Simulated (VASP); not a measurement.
# Al2In3 (R-3m) in VASP: single point with PBE

Aim: the single point of Al2In3 with PBE.

Program: VASP 6.6.1. These are calculated values, not measurements. Logs are shortened: lines on timing, memory, paths and dates and some standing lists are left out, and cuts for length are marked.

### 1 The cell of the first run

The structure is trigonal, space group R-3m (No. 166). The conventional cell has a = 3.634 Å, b = 3.634 Å, c = 31.487 Å, α = 90.00°, β = 90.00°, γ = 120.00°. Al (site symmetry 3m) has 6 In at 2.92 to 2.93 Å and 6 Al at 3.63 Å within 3.8 Å. Within 3.8 Å of In (site symmetry 3m) lie 3 Al at 2.92 Å and 9 In at 3.14 to 3.63 Å. Within 3.9 Å of In (site symmetry -3m) lie 6 Al at 2.93 Å and 6 In at 3.63 Å.

The cell was generated, and may not be a known phase.

### 2 Single point, PBE

INCAR

```
PREC     = Accurate       # precision mode
ENCUT    = 500            # plane-wave cutoff, eV
EDIFF    = 1E-6           # SCF threshold, eV
ISMEAR   = 0              # smearing method
SIGMA    = 0.2            # smearing width, eV
LREAL    = False          # projectors in reciprocal space
LASPH    = True           # aspherical terms in the spheres
NELM     = 120            # most SCF steps
ALGO     = Normal         # electronic algorithm
ISIF     = 2              # what is computed and relaxed
LWAVE    = False          # write WAVECAR
LCHARG   = True           # write CHGCAR
GGA      = PE             # functional
LELF     = True           # ELF
LVHAR    = True         
NBANDS   = 30             # bands
GGA_COMPAT= False
```

KPOINTS

```
regular mesh
0
Gamma
  5 5 5
```

POSCAR

```
Al2In3
1.0
    1.8171282984      1.0491195123     10.4958066943
   -1.8171282984      1.0491195123     10.4958066943
    0.0000000000     -2.0982390245     10.4958066943
Al In
2 3
Direct
    0.6015781369      0.6015781369      0.6015781369
    0.3984218631      0.3984218631      0.3984218631
    0.2037364867      0.2037364867      0.2037364867
    0.7962635133      0.7962635133      0.7962635133
    0.0000000000      0.0000000000      0.0000000000
```

Potentials or basis: VASP PAW PBE potentials, release 64 (Al, In_d).

Launch:

```console
cat potpaw_PBE.64/Al/POTCAR potpaw_PBE.64/In_d/POTCAR > POTCAR
mpirun -np 1 vasp_std > vasp.out
```

OUTCAR:

```text
PREC = Accurate
   ENCUT = 500
   EDIFF = 1E-6
   ISMEAR = 0
   LREAL = False
   LASPH = True
   NELM = 120
   ISIF = 2
   GGA = PE

 ion  position               nearest neighbor table
   1  0.602  0.602  0.602-   3 2.92   3 2.92   3 2.92   5 2.93   5 2.93   5 2.93
   2  0.398  0.398  0.398-   4 2.92   4 2.92   4 2.92   5 2.93   5 2.93   5 2.93
   3  0.204  0.204  0.204-   1 2.92   1 2.92   1 2.92   4 3.14   4 3.14   4 3.14
   4  0.796  0.796  0.796-   2 2.92   2 2.92   2 2.92   3 3.14   3 3.14   3 3.14
   5  0.000  0.000  0.000-   1 2.93   1 2.93   2 2.93   2 2.93   1 2.93   2 2.93

  LATTYP: Found a trigonal (rhomboedric) cell.
 ALAT       =    10.7034837865
 COS(alpha) =     0.9423564302

  Lattice vectors:

 A1 = (   1.8171282984,   1.0491195123,  10.4958066943)
 A2 = (  -1.8171282984,   1.0491195123,  10.4958066943)
 A3 = (   0.0000000000,  -2.0982390245,  10.4958066943)

Analysis of symmetry for initial positions (statically):
=====================================================================
 Subroutine PRICEL returns:
 Original cell was already a primitive cell.

 Routine SETGRP: Setting up the symmetry group for a
 trigonal (rhombohedral) supercell.

 Subroutine GETGRP returns: Found 12 space group operations
 (whereof 12 operations were pure point group operations)
 out of a pool of 12 trial point group operations.

The static configuration has the point symmetry D_3d.

Analysis of symmetry for dynamics (positions and initial velocities):
=====================================================================
 Subroutine PRICEL returns:
 Original cell was already a primitive cell.

 Routine SETGRP: Setting up the symmetry group for a
 trigonal (rhombohedral) supercell.

 Subroutine GETGRP returns: Found 12 space group operations
 (whereof 12 operations were pure point group operations)
 out of a pool of 12 trial point group operations.

The dynamic configuration has the point symmetry D_3d.

 Subroutine INISYM returns: Found 12 space group operations
 (whereof 12 operations are pure point group operations),
 and found     1 'primitive' translations

----------------------------------------------------------------------------------------

                                     Primitive cell

  volume of cell :     120.0543

  direct lattice vectors                    reciprocal lattice vectors
     1.817128298  1.049119512 10.495806694     0.275159437  0.158863375  0.031758715
    -1.817128298  1.049119512 10.495806694    -0.275159437  0.158863375  0.031758715
     0.000000000 -2.098239025 10.495806694     0.000000000 -0.317726750  0.031758715

  length of vectors
    10.703483787 10.703483787 10.703483787     0.319310043  0.319310043  0.319310043

  position of ions in fractional coordinates (direct lattice)
     0.601578137  0.601578137  0.601578137
     0.398421863  0.398421863  0.398421863
     0.203736487  0.203736487  0.203736487
     0.796263513  0.796263513  0.796263513
     0.000000000  0.000000000  0.000000000

  ion indices of the primitive-cell ions
   primitive index   ion index
                 1           1
                 2           2
                 3           3
                 4           4
                 5           5

----------------------------------------------------------------------------------------

 KPOINTS: regular mesh

Automatic generation of k-mesh.
 Grid dimensions read from file:
 generate k-points for:    5    5    5

 Generating k-lattice:

  Cartesian coordinates                     Fractional coordinates (reciprocal lattice)
     0.055031887  0.031772675  0.006351743     0.200000000 -0.000000000  0.000000000
    -0.055031887  0.031772675  0.006351743    -0.000000000  0.200000000  0.000000000
     0.000000000 -0.063545350  0.006351743     0.000000000  0.000000000  0.200000000

  Length of vectors
     0.063862009  0.063862009  0.063862009

  Shift w.r.t. Gamma in fractional coordinates (k-lattice)
     0.000000000  0.000000000  0.000000000

 Subroutine IBZKPT returns following result:
 ===========================================

 Found     19 irreducible k-points:

 Following reciprocal coordinates:
            Coordinates               Weight
  0.000000  0.000000  0.000000      1.000000
  0.200000  0.000000  0.000000      6.000000
  0.400000  0.000000  0.000000      6.000000
  0.200000  0.200000  0.000000      6.000000
  0.400000  0.200000  0.000000     12.000000
 -0.400000  0.200000  0.000000     12.000000
[... 11 lines left out ...]
  0.400000  0.400000  0.400000      2.000000
 -0.400000  0.400000  0.400000      6.000000
   k-points           NKPTS =     19   k-points in BZ     NKDIM =     19   number of bands    NBANDS=     30
   number of dos      NEDOS =    301   number of ions     NIONS =      5
   total plane-waves  NPLWV = 512000
   dimension x,y,z NGX =    80 NGY =   80 NGZ =   80
   dimension x,y,z NGXF=   160 NGYF=  160 NGZF=  160
   ions per type =               2   3
   NGX,Y,Z   is equivalent  to a cutoff of  12.43, 12.43, 12.43 a.u.
   NGXF,Y,Z  is equivalent  to a cutoff of  24.85, 24.85, 24.85 a.u.
 SYSTEM =  unknown system
   PREC   = accura    normal or accurate (medium, high low for compatibility)
   ISTART =      0    job   : 0-new  1-cont  2-samecut
   ICHARG =      2    charge: 1-file 2-atom 10-const
   ISPIN  =      1    spin polarized calculation?
   LNONCOLLINEAR =      F non collinear calculations
   LSORBIT =      F    spin-orbit coupling
   LASPH  =      T    aspherical Exc in radial PAW
   ENCUT  =  500.0 eV  36.75 Ry    6.06 a.u.  19.51 19.51 19.51*2*pi/ulx,y,z
   NELM   =    120;   NELMIN=  2; NELMDL= -5     # of ELM steps
   EDIFF  = 0.1E-05   stopping-criterion for ELM
   LREAL  =      F    real-space projection
[... 7 lines left out ...]
   TEBEG  =    0.0;   TEEND  =   0.0 temperature during run
   PSTRESS=    0.0 pullay stress
   NELECT =      45.0000    total number of electrons
   NUPDOWN=      -1.0000    fix difference up-down
   EMIN   =  10.00;   EMAX   =-10.00  energy-range for DOS
   EFERMI =   0.00;   METHOD = LEGACY
   ISMEAR =     0;   SIGMA  =   0.20  broadening in eV -4-tet -1-fermi 0-gaus
   EFERMI_NEDOS =   21; number of points for ismear=-14 and -15
   IALGO  =     38    algorithm
   IMIX   =      4    mixing-type and parameters
     AMIX     =   0.40;   BMIX     =  1.00
     AMIX_MAG =   1.60;   BMIX_MAG =  1.00
  volume/ion in A,a.u.               =      24.01       162.03
  Fermi-wavevector in a.u.,A,eV,Ry     =   1.180374  2.230584 18.956777  1.393284
  Thomas-Fermi vector in A             =   2.316668
   LORBIT       =      0    0 simple, 1 ext, 2 COOP (PROOUT), +10 PAW based schemes
   GGA     = PE    functional components
   LHFCALC =     F    Hartree Fock is set to
   AEXX    =    0.0000 exact exchange contribution
   IVDW    =     0    specifies the selected vdW correction
   LEPSILON=     F    determine dielectric tensor
   LRPA    =     F    only Hartree local field effects (RPA)
 non-spin polarized calculation
 Gauss-broadening in eV      SIGMA  =   0.20
  energy-cutoff  :      500.00
  volume of cell :      120.05
 maximum number of plane-waves:      3105
 NGX is ok and might be reduce to    80

 number of electron      45.0000004 magnetization

 Free energy of the ion-electron system (eV)
  ---------------------------------------------------
  ext. energy  EPLUGINS =         0.00000000
  ---------------------------------------------------
  free energy    TOTEN  =       -14.35903196 eV

  energy without entropy =      -14.33064032  energy(sigma->0) =      -14.34483614

 E-fermi :   6.8472     XC(G=0):  -9.9170

 val. band max:        6.8058270425   @ k =   0.4000   0.2000   0.0000
 cond. band min:       6.9166100415   @ k =  -0.4000   0.4000   0.0000
 fundamental gap:      0.1107829989
 Fermi energy:         6.8471962806

 k-point     1 :       0.0000    0.0000    0.0000
  band No.  band energies     occupation
      1      -7.8252      2.00000
      2      -7.8252      2.00000
      3      -7.7802      2.00000
      4      -7.7516      2.00000
      5      -7.7516      2.00000
      6      -7.7063      2.00000
[... 22 lines left out ...]
     29      13.0645      0.00000
     30      13.0645      0.00000

 k-point     2 :       0.2000    0.0000    0.0000
  band No.  band energies     occupation
      1      -7.8624      2.00000
      2      -7.8104      2.00000
      3      -7.7797      2.00000
      4      -7.7301      2.00000
      5      -7.6986      2.00000
      6      -7.6958      2.00000
[... 22 lines left out ...]
     29      11.8551      0.00000
     30      12.1638      0.00000

 k-point     3 :       0.4000    0.0000    0.0000
  band No.  band energies     occupation
      1      -7.8897      2.00000
      2      -7.8140      2.00000
      3      -7.8095      2.00000
      4      -7.7795      2.00000
      5      -7.7573      2.00000
      6      -7.6965      2.00000
[... 22 lines left out ...]
     29      11.4948      0.00000
     30      11.7166      0.00000

 k-point     4 :       0.2000    0.2000    0.0000
  band No.  band energies     occupation
      1      -7.8624      2.00000
      2      -7.8104      2.00000
      3      -7.7798      2.00000
      4      -7.7301      2.00000
      5      -7.6989      2.00000
      6      -7.6959      2.00000
[... 451 lines left out ...]
     29      10.4289      0.00000
     30      11.2595      0.00000

 k-point    18 :       0.4000    0.4000    0.4000
  band No.  band energies     occupation
      1      -7.8252      2.00000
      2      -7.8252      2.00000
      3      -7.7809      2.00000
      4      -7.7517      2.00000
      5      -7.7517      2.00000
      6      -7.7064      2.00000
[... 22 lines left out ...]
     29      13.8380      0.00000
     30      13.8429      0.00000

 k-point    19 :      -0.4000    0.4000    0.4000
  band No.  band energies     occupation
      1      -7.8627      2.00000
      2      -7.8104      2.00000
      3      -7.7795      2.00000
      4      -7.7303      2.00000
      5      -7.6981      2.00000
      6      -7.6959      2.00000
[... 22 lines left out ...]
     29      12.7484      0.00000
     30      13.0433      0.00000

------------------------ aborting loop because EDIFF is reached ----------------------------------------

  FORCE on cell =-STRESS in cart. coord.  units (eV):
  Direction    XX          YY          ZZ          XY          YZ          ZX
  --------------------------------------------------------------------------------------
  -------------------------------------------------------------------------------------
  Total        0.0915964      0.0915964     -0.1072885      0.0000000     -0.0000000      0.0000000
  in kB        1.2223948      1.2223948     -1.4318120      0.0000000     -0.0000000      0.0000000
  external PRESSURE =       0.3376592 kB  Pullay stress =       0.0000000 kB

 VOLUME and BASIS-vectors are now :
 -----------------------------------------------------------------------------
  energy-cutoff  :      500.00
  volume of cell :      120.05
      direct lattice vectors                 reciprocal lattice vectors
     1.817128298  1.049119512 10.495806694     0.275159437  0.158863375  0.031758715
    -1.817128298  1.049119512 10.495806694    -0.275159437  0.158863375  0.031758715
     0.000000000 -2.098239025 10.495806694     0.000000000 -0.317726750  0.031758715

 POSITION                                       TOTAL-FORCE (eV/Angst)
 -----------------------------------------------------------------------------------
      0.00000      0.00000     18.94214         0.000000      0.000000      0.012232
      0.00000      0.00000     12.54528         0.000000     -0.000000     -0.012232
      0.00000      0.00000      6.41514         0.000000     -0.000000     -0.005909
      0.00000      0.00000     25.07228         0.000000      0.000000      0.005909
      0.00000      0.00000      0.00000         0.000000     -0.000000      0.000000
 -----------------------------------------------------------------------------------
    total drift:                               -0.000000     -0.000000      0.000000

  FREE ENERGIE OF THE ION-ELECTRON SYSTEM (eV)
  ---------------------------------------------------
  free  energy   TOTEN  =       -14.3590319556 eV

  energy  without entropy=      -14.3306403243  energy(sigma->0) =      -14.34483614
```

It took 13 min on 1 thread of Intel Xeon 8481C, shared host; peak memory 0.89 GiB.

What came out:

```yaml
Free_energy: -14.3590 eV
Pressure: 0.0 GPa
Largest_force: 0.012 eV/Å
Band_gap_on_the_k_mesh: zero (an odd number of electrons rules out a gap without spin polarisation)
```

Forces on the atoms (eV/Å):
```
Al   0.000  0.000  0.012
Al   0.000  0.000 -0.012
In   0.000  0.000 -0.006
In   0.000  0.000  0.006
In   0.000  0.000  0.000
```

Stress tensor (GPa, compression positive):
```
 0.12  0.00  0.00
 0.00  0.12  0.00
 0.00  0.00 -0.14
```

Caveat: the k points lie up to 0.40 Å⁻¹ apart, too coarse for converged energies and pressures of a metal; spin-orbit coupling is left out, which moves the levels of the heavy elements.

The gap in the log of VASP goes by the Fermi energy; the results here count the filled bands.